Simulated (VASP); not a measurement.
# ReS (F-43m) in VASP: notebook

The runs below take ReS through single point, with PBE.

All numbers are computed with VASP 6.6.1; they aren't measurements. Logs are shortened: lines on timing, memory, paths and dates and some standing lists are left out, and cuts for length are marked.

## 1. The cell of the first run

Symmetry: F-43m, No. 216, cubic system. Conventional cell: a = 5.166 Å, b = 5.166 Å, c = 5.166 Å, α = 90.00°, β = 90.00°, γ = 90.00°. Re (site symmetry -43m) has 4 S at 2.24 Å within 3.0 Å. S (site symmetry -43m) has 4 Re at 2.24 Å within 3.0 Å.

## 2. Single point, PBE, collinear spin (17.23 Å³/atom)

Input file INCAR:

```
  PREC = Accurate
  ENCUT = 520
  EDIFF = 1E-6
  ISMEAR = 0
  SIGMA = 0.05
  LREAL = False
  LASPH = True
  NELM = 150
  ALGO = Normal
  ISIF = 2
  LWAVE = False
  LCHARG = True
  ISPIN = 2
  MAGMOM = 0.05 0
  LORBIT = 11
  LMAXMIX = 4
  GGA = PE
  LELF = True
  LVHAR = True
  NBANDS = 18
```

Input file KPOINTS:

```
regular mesh
0
Gamma
  12 12 12
```

Input file POSCAR:

```
ReS
1.0
    0.0000000000      2.5829419732      2.5829419732
    2.5829419732      0.0000000000      2.5829419732
    2.5829419732      2.5829419732      0.0000000000
Re S
1 1
Direct
    0.0000000000      0.0000000000      0.0000000000
    0.2500000000      0.2500000000      0.2500000000
```

Potentials or basis: VASP PAW PBE potentials, release 64 (Re, S).

The run is started by

```
cat potpaw_PBE.64/Re/POTCAR potpaw_PBE.64/S/POTCAR > POTCAR
mpirun -np 1 vasp_std > vasp.out
```

OUTCAR:

```text
PREC = Accurate
   ENCUT = 520
   EDIFF = 1E-6
   ISMEAR = 0
   LREAL = False
   LASPH = True
   NELM = 150
   ISIF = 2
   ISPIN = 2
   LORBIT = 11
   GGA = PE

 ion  position               nearest neighbor table
   1  0.000  0.000  0.000-   2 2.24   2 2.24   2 2.24   2 2.24
   2  0.250  0.250  0.250-   1 2.24   1 2.24   1 2.24   1 2.24

  LATTYP: Found a face centered cubic cell.
 ALAT       =     5.1658839464

  Lattice vectors:

 A1 = (   0.0000000000,   2.5829419732,   2.5829419732)
 A2 = (   2.5829419732,   0.0000000000,   2.5829419732)
 A3 = (   2.5829419732,   2.5829419732,   0.0000000000)

Analysis of symmetry for initial positions (statically):
=====================================================================
 Subroutine PRICEL returns:
 Original cell was already a primitive cell.

 Routine SETGRP: Setting up the symmetry group for a
 face centered cubic supercell.

 Subroutine GETGRP returns: Found 24 space group operations
 (whereof 24 operations were pure point group operations)
 out of a pool of 48 trial point group operations.

The static configuration has the point symmetry T_d .

Analysis of symmetry for dynamics (positions and initial velocities):
=====================================================================
 Subroutine PRICEL returns:
 Original cell was already a primitive cell.

 Routine SETGRP: Setting up the symmetry group for a
 face centered cubic supercell.

 Subroutine GETGRP returns: Found 24 space group operations
 (whereof 24 operations were pure point group operations)
 out of a pool of 48 trial point group operations.

The dynamic configuration has the point symmetry T_d .

Analysis of structural, dynamic, and magnetic symmetry:
=====================================================================
 Subroutine PRICEL returns:
 Original cell was already a primitive cell.

 Routine SETGRP: Setting up the symmetry group for a
 face centered cubic supercell.

 Subroutine GETGRP returns: Found 24 space group operations
 (whereof 24 operations were pure point group operations)
 out of a pool of 48 trial point group operations.

The overall configuration has the point symmetry T_d .

 Subroutine INISYM returns: Found 24 space group operations
 (whereof 24 operations are pure point group operations),
 and found     1 'primitive' translations

----------------------------------------------------------------------------------------

                                     Primitive cell

  volume of cell :      34.4647

  direct lattice vectors                    reciprocal lattice vectors
     0.000000000  2.582941973  2.582941973    -0.193577713  0.193577713  0.193577713
     2.582941973  0.000000000  2.582941973     0.193577713 -0.193577713  0.193577713
     2.582941973  2.582941973  0.000000000     0.193577713  0.193577713 -0.193577713

  length of vectors
     3.652831569  3.652831569  3.652831569     0.335286434  0.335286434  0.335286434

  position of ions in fractional coordinates (direct lattice)
     0.000000000  0.000000000  0.000000000
     0.250000000  0.250000000  0.250000000

  ion indices of the primitive-cell ions
   primitive index   ion index
                 1           1
                 2           2

----------------------------------------------------------------------------------------

 KPOINTS: regular mesh

Automatic generation of k-mesh.
 Grid dimensions read from file:
 generate k-points for:   12   12   12

 Generating k-lattice:

  Cartesian coordinates                     Fractional coordinates (reciprocal lattice)
    -0.016131476  0.016131476  0.016131476     0.083333333  0.000000000  0.000000000
     0.016131476 -0.016131476  0.016131476     0.000000000  0.083333333  0.000000000
     0.016131476  0.016131476 -0.016131476     0.000000000  0.000000000  0.083333333

  Length of vectors
     0.027940536  0.027940536  0.027940536

  Shift w.r.t. Gamma in fractional coordinates (k-lattice)
     0.000000000  0.000000000  0.000000000

 Subroutine IBZKPT returns following result:
 ===========================================

 Found     72 irreducible k-points:

 Following reciprocal coordinates:
            Coordinates               Weight
  0.000000  0.000000  0.000000      1.000000
  0.083333  0.000000  0.000000      8.000000
  0.166667  0.000000  0.000000      8.000000
  0.250000  0.000000  0.000000      8.000000
  0.333333  0.000000  0.000000      8.000000
  0.416667  0.000000  0.000000      8.000000
[... 16 lines left out ...]
  0.500000  0.166667  0.000000     24.000000
 -0.416667  0.166667  0.000000     24.000000
 [... further k-points ...]
   k-points           NKPTS =     72   k-points in BZ     NKDIM =     72   number of bands    NBANDS=     18
   number of dos      NEDOS =    301   number of ions     NIONS =      2
   total plane-waves  NPLWV =  21952
   dimension x,y,z NGX =    28 NGY =   28 NGZ =   28
   dimension x,y,z NGXF=    56 NGYF=   56 NGZF=   56
   ions per type =               1   1
   NGX,Y,Z   is equivalent  to a cutoff of  12.74, 12.74, 12.74 a.u.
   NGXF,Y,Z  is equivalent  to a cutoff of  25.49, 25.49, 25.49 a.u.
 SYSTEM =  unknown system
   PREC   = accura    normal or accurate (medium, high low for compatibility)
   ISTART =      0    job   : 0-new  1-cont  2-samecut
   ICHARG =      2    charge: 1-file 2-atom 10-const
   ISPIN  =      2    spin polarized calculation?
   LNONCOLLINEAR =      F non collinear calculations
   LSORBIT =      F    spin-orbit coupling
   LASPH  =      T    aspherical Exc in radial PAW
   ENCUT  =  520.0 eV  38.22 Ry    6.18 a.u.   6.79  6.79  6.79*2*pi/ulx,y,z
   NELM   =    150;   NELMIN=  2; NELMDL= -5     # of ELM steps
   EDIFF  = 0.1E-05   stopping-criterion for ELM
   LREAL  =      F    real-space projection
   EDIFFG = 0.1E-04   stopping-criterion for IOM
   NSW    =      0    number of steps for IOM
   IBRION =     -1    ionic relax: 0-MD 1-quasi-New 2-CG
   NFREE  =      0    steps in history (QN), initial steepest desc. (CG)
   ISIF   =      2    stress and relaxation
   ISYM   =      2    0-nonsym 1-usesym 2-fastsym
   POTIM  = 0.5000    time-step for ionic-motion
   TEBEG  =    0.0;   TEEND  =   0.0 temperature during run
   PSTRESS=    0.0 pullay stress
   NELECT =      13.0000    total number of electrons
   NUPDOWN=      -1.0000    fix difference up-down
   EMIN   =  10.00;   EMAX   =-10.00  energy-range for DOS
   EFERMI =   0.00;   METHOD = LEGACY
   ISMEAR =     0;   SIGMA  =   0.05  broadening in eV -4-tet -1-fermi 0-gaus
   EFERMI_NEDOS =   21; number of points for ismear=-14 and -15
   IALGO  =     38    algorithm
   IMIX   =      4    mixing-type and parameters
     AMIX     =   0.40;   BMIX     =  1.00
     AMIX_MAG =   1.60;   BMIX_MAG =  1.00
  volume/ion in A,a.u.               =      17.23       116.29
  Fermi-wavevector in a.u.,A,eV,Ry     =   1.182854  2.235271 19.036518  1.399145
  Thomas-Fermi vector in A             =   2.319100
   LORBIT       =     11    0 simple, 1 ext, 2 COOP (PROOUT), +10 PAW based schemes
   GGA     = PE    functional components
   LHFCALC =     F    Hartree Fock is set to
   AEXX    =    0.0000 exact exchange contribution
   IVDW    =     0    specifies the selected vdW correction
   LEPSILON=     F    determine dielectric tensor
   LRPA    =     F    only Hartree local field effects (RPA)
 spin polarized calculation
 Gauss-broadening in eV      SIGMA  =   0.05
  energy-cutoff  :      520.00
  volume of cell :       34.46
 maximum number of plane-waves:       950
   NGX = 13   NGY = 13   NGZ = 13

 number of electron      12.9999999 magnetization       0.0106037

 Free energy of the ion-electron system (eV)
  ---------------------------------------------------
  ext. energy  EPLUGINS =         0.00000000
  ---------------------------------------------------
  free energy    TOTEN  =       -15.77677571 eV

  energy without entropy =      -15.77326995  energy(sigma->0) =      -15.77502283

 E-fermi :   6.7905     XC(G=0): -11.3811

 val. band max:        6.7904023854   @ k =   0.5000   0.3333   0.0833
 cond. band min:       6.7983769856   @ k =  -0.4167   0.5000   0.0833
 fundamental gap:      0.0079746001
 Fermi energy:         6.7905301047

 spin component 1

 k-point     1 :       0.0000    0.0000    0.0000
  band No.  band energies     occupation
      1      -9.2424      1.00000
      2       0.3506      1.00000
      3       0.3506      1.00000
      4       0.3506      1.00000
      5       5.5700      1.00000
      6       5.5700      1.00000
[... 10 lines left out ...]
     17      22.7319      0.00000
     18      22.7319      0.00000
[... 463 lines left out ...]
 k-point    24 :      -0.4167    0.1667    0.0000
  band No.  band energies     occupation
      1      -8.0201      1.00000
      2      -0.1181      1.00000
      3       0.6329      1.00000
      4       1.0859      1.00000
      5       5.2815      1.00000
      6       5.8047      1.00000
[... 10 lines left out ...]
     17      24.9332      0.00000
     18      26.2948      0.00000

 [... further k-points ...]

 spin component 2

 k-point     1 :       0.0000    0.0000    0.0000
  band No.  band energies     occupation
      1      -9.2414      1.00000
      2       0.3527      1.00000
      3       0.3527      1.00000
      4       0.3527      1.00000
      5       5.5779      1.00000
      6       5.5779      1.00000
[... 10 lines left out ...]
     17      22.7341      0.00000
     18      22.7341      0.00000
[... 463 lines left out ...]
 k-point    24 :      -0.4167    0.1667    0.0000
  band No.  band energies     occupation
      1      -8.0194      1.00000
      2      -0.1162      1.00000
      3       0.6353      1.00000
      4       1.0882      1.00000
      5       5.2859      1.00000
      6       5.8116      1.00000
[... 10 lines left out ...]
     17      24.9306      0.00000
     18      26.2951      0.00000

 [... further k-points ...]

------------------------ aborting loop because EDIFF is reached ----------------------------------------

  FORCE on cell =-STRESS in cart. coord.  units (eV):
  Direction    XX          YY          ZZ          XY          YZ          ZX
  --------------------------------------------------------------------------------------
  -------------------------------------------------------------------------------------
  Total        2.0819170      2.0819170      2.0819170      0.0000000     -0.0000000      0.0000000
  in kB       96.7832179     96.7832179     96.7832179      0.0000000     -0.0000000      0.0000000
  external PRESSURE =      96.7832179 kB  Pullay stress =       0.0000000 kB

 VOLUME and BASIS-vectors are now :
 -----------------------------------------------------------------------------
  energy-cutoff  :      520.00
  volume of cell :       34.46
      direct lattice vectors                 reciprocal lattice vectors
     0.000000000  2.582941973  2.582941973    -0.193577713  0.193577713  0.193577713
     2.582941973  0.000000000  2.582941973     0.193577713 -0.193577713  0.193577713
     2.582941973  2.582941973  0.000000000     0.193577713  0.193577713 -0.193577713

 POSITION                                       TOTAL-FORCE (eV/Angst)
 -----------------------------------------------------------------------------------
      0.00000      0.00000      0.00000         0.000000     -0.000000      0.000000
      1.29147      1.29147      1.29147        -0.000000      0.000000     -0.000000
 -----------------------------------------------------------------------------------
    total drift:                                0.000000      0.000000      0.000000

  FREE ENERGIE OF THE ION-ELECTRON SYSTEM (eV)
  ---------------------------------------------------
  free  energy   TOTEN  =       -15.7767757128 eV

  energy  without entropy=      -15.7732699477  energy(sigma->0) =      -15.77502283

 total charge

# of ion       s       p       d       tot
------------------------------------------
    1        0.562   0.504   5.234   6.300
    2        1.301   2.408   0.000   3.709
--------------------------------------------------
tot          1.862   2.912   5.234  10.009

 magnetization (x)

# of ion       s       p       d       tot
------------------------------------------
    1        0.000   0.000   0.008   0.009
    2       -0.000  -0.000   0.000  -0.000
--------------------------------------------------
tot          0.000   0.000   0.008   0.009
```

Run time: 54 s. Hardware: 1 thread of AMD EPYC 9R45 (Zen 5), shared host; peak memory 0.19 GiB.

What came out:

```
Free energy                                           : -15.7768 eV
Pressure                                              : 9.7 GPa
Net moment                                            : 0.01 μB per cell
Valence electrons inside the program's atomic spheres : Re 6.30; S 3.71
```

Caveat: the cell stands under pressure; spin-orbit coupling is left out, which moves the levels of the heavy elements.

## 3. Single point, PBE, collinear spin (17.59 Å³/atom)

This run uses another cell than the first one, of 17.59 Å³/atom.

Input file INCAR:

```
SYSTEM = ReS
  PREC = Accurate
  ENCUT = 520
  EDIFF = 1E-6
  ISMEAR = 0
  SIGMA = 0.05
  LREAL = .FALSE.
  LASPH = .TRUE.
  NELM = 150
  ALGO = Normal
  ISIF = 2
  LWAVE = .FALSE.
  LCHARG = .FALSE.
  ISPIN = 2
  MAGMOM = 0.05 0
  LORBIT = 11
  LMAXMIX = 4
  GGA = PE
  NBANDS = 18
```

Input file KPOINTS:

```
regular mesh
0
G
  12 12 12
  0 0 0
```

Input file POSCAR:

```
ReS
1.0
    0.0000000000      2.6007559290      2.6007559290
    2.6007559290      0.0000000000      2.6007559290
    2.6007559290      2.6007559290      0.0000000000
Re S
1 1
Direct
    0.0000000000      0.0000000000      0.0000000000
    0.2500000000      0.2500000000      0.2500000000
```

Potentials or basis: VASP PAW PBE potentials, release 64 (Re, S).

The run is started by

```
cat potpaw_PBE.64/Re/POTCAR potpaw_PBE.64/S/POTCAR > POTCAR
mpirun -np 1 vasp_std > vasp.out
```

It took 54 s on 1 thread of AMD EPYC 9R45 (Zen 5), shared host; peak memory 0.19 GiB.

The run converged. Its results:

- Free energy: -15.8103 eV
- Pressure: 5.3 GPa
- Net moment: 0.02 μB per cell
- Valence electrons inside the program's atomic spheres: Re 6.23; S 3.69

Levels at points of the mesh, in eV from the Fermi level:
Spin up:
| k point | band 4 | band 5 | band 6 | band 7 | band 8 | band 9 |
| --- | --- | --- | --- | --- | --- | --- |
| (0.00, 0.00, 0.00) | -6.33 | -1.18 | -1.18 | 1.34 | 4.91 | 4.91 |
| (0.50, 0.00, 0.00) | -5.83 | -0.63 | -0.63 | -0.57 | 2.39 | 2.39 |
| (0.50, 0.50, 0.00) | -4.80 | -2.40 | -0.77 | 0.20 | 0.64 | 0.64 |
Spin down:
```
           k point  band 2  band 3  band 4  band 5  band 6  band 7  band 8  band 9  band 10  band 11
(0.00, 0.00, 0.00)   -6.33   -6.33   -6.33   -1.16   -1.16    1.34    4.91    4.91     4.91     8.30
(0.50, 0.00, 0.00)   -7.00   -5.82   -5.82   -0.61   -0.61   -0.56    2.40    2.40     3.95     9.34
(0.50, 0.50, 0.00)   -7.75   -4.80   -4.80   -2.39   -0.76    0.21    0.64    0.64     7.98     8.52
```

Caveat: the cell stands under pressure; spin-orbit coupling is left out, which moves the levels of the heavy elements.

## 4. Single point, PBE, collinear spin (17.93 Å³/atom)

This run uses another cell than the first one, of 17.93 Å³/atom.

Input file INCAR:

```
ALGO = Normal
EDIFF = 1E-6
ENCUT = 520
GGA = PE
ISIF = 2
ISMEAR = 0
ISPIN = 2
LASPH = T
LCHARG = F
LMAXMIX = 4
LORBIT = 11
LREAL = F
LWAVE = F
MAGMOM = 0.13 0
NBANDS = 18
NELM = 150
PREC = Accurate
SIGMA = 0.05
```

Input file KPOINTS:

```
k-points
0
Gamma
  12 12 12
```

Input file POSCAR:

```
ReS
1.0
    0.0000000000      2.6175560060      2.6175560060
    2.6175560060      0.0000000000      2.6175560060
    2.6175560060      2.6175560060      0.0000000000
Re S
1 1
Direct
    0.0000000000      0.0000000000      0.0000000000
    0.2500000000      0.2500000000      0.2500000000
```

The run is started by

```
cat potpaw_PBE.64/Re/POTCAR potpaw_PBE.64/S/POTCAR > POTCAR
mpirun -np 1 vasp_std > vasp.out
```

Wall time 83 s (1 thread of AMD EPYC 9R45 (Zen 5), shared host); peak memory 0.19 GiB.

Results (log left out):

| Item | Value |
| --- | --- |
| Free energy | -15.8247 eV |
| Pressure | 1.5 GPa |
| Net moment | 0.00 μB per cell |
| Valence electrons inside the program's atomic spheres | Re 6.17; S 3.68 |

Levels at points of the mesh, in eV from the Fermi level:
Spin up:
```csv
k point,band 2,band 3,band 4,band 5,band 6,band 7,band 8,band 9,band 10,band 11
"(0.00, 0.00, 0.00)",-6.23,-6.23,-6.23,-1.13,-1.13,1.27,4.81,4.81,4.81,8.17
"(0.50, 0.00, 0.00)",-6.91,-5.74,-5.74,-0.60,-0.60,-0.55,2.35,2.35,3.89,9.17
"(0.50, 0.50, 0.00)",-7.63,-4.76,-4.76,-2.31,-0.76,0.19,0.63,0.63,7.77,8.36
```
Spin down:
```csv
k point,band 3,band 4,band 5,band 6,band 7,band 8,band 9,band 10
"(0.00, 0.00, 0.00)",-6.23,-6.23,-1.13,-1.13,1.27,4.81,4.81,4.81
"(0.50, 0.00, 0.00)",-5.74,-5.74,-0.60,-0.60,-0.55,2.35,2.35,3.89
"(0.50, 0.50, 0.00)",-4.76,-4.76,-2.31,-0.76,0.20,0.63,0.63,7.77
```

Caveat: spin-orbit coupling is left out, which moves the levels of the heavy elements.

## 5. Overview

| cell | gap on the mesh (eV) | pressure (GPa) | moment (μB) |
| --- | --- | --- | --- |
| a = 3.653 Å, angles 60.0°, 2 atoms | none | 9.7 | 0.01 |
| a = 3.678 Å, angles 60.0°, 2 atoms | none | 5.3 | 0.02 |
| a = 3.702 Å, angles 60.0°, 2 atoms | none | 1.5 | 0.00 |

Alike in all rows: task single point; level PBE; potentials or basis VASP PAW PBE potentials, release 64 (Re, S); spin collinear; k mesh 12 × 12 × 12; cutoff (eV) 520; smearing gaussian 0.05 eV.

Caveats: spin-orbit coupling is left out, which moves the levels of the heavy elements; the cell stands under pressure (at least some runs).

Total energies depend on the potentials used, so only differences within one code and one set of settings carry meaning.
